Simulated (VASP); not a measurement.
Here is a VASP 6.6.1 calculation.

INCAR

```
PREC = Accurate
ENCUT = 600
EDIFF = 1E-6
ISMEAR = -1
SIGMA = 0.02
LREAL = False
LASPH = True
NELM = 120
ALGO = Normal
ISIF = 2
LWAVE = False
LCHARG = False
GGA = PS
NBANDS = 28
GGA_COMPAT = False
```

KPOINTS

```
regular mesh
0
Gamma
  6 6 4
```

POSCAR

```
PbO
1.0
    3.5664584724      0.0000000000      0.0000000000
   -1.7832292362      3.0886436387      0.0000000000
    0.0000000000      0.0000000000      6.4701096501
Pb O
2 2
Direct
    0.0000000000      0.0000000000      0.0000000000
    0.0000000000      0.0000000000      0.5000000000
    0.3333333333      0.6666666667      0.2500000000
    0.6666666667      0.3333333333      0.7500000000
```

Potentials or basis: VASP PAW PBE potentials, release 64 (Pb_d, O).

Command:

```sh
$ cat potpaw_PBE.64/Pb_d/POTCAR potpaw_PBE.64/O/POTCAR > POTCAR
$ mpirun -np 1 vasp_std > vasp.out
```

**Question.** What does it give for the pressure?

**Answer.** -2.0 GPa.

**Question.** Predict the band gap on the k mesh.

**Answer.** Zero (bands 20 and 21 overlap by 0.23 eV).

Stress tensor (GPa, compression positive):
```
-1.92  0.00  0.00
 0.00 -1.92  0.00
 0.00  0.00 -2.24
```

Caveat: semilocal functionals underestimate gaps, and a narrow one can read as zero; the PAW data sets were made with another functional, which shifts forces and pressure a little; spin-orbit coupling is left out, which moves the levels of the heavy elements.

The PBEsol single point behind this (4 atoms in its input) took 31 s of wall time on one MPI rank of Intel Xeon (Emerald Rapids). The host was shared with other jobs, which can slow a run.
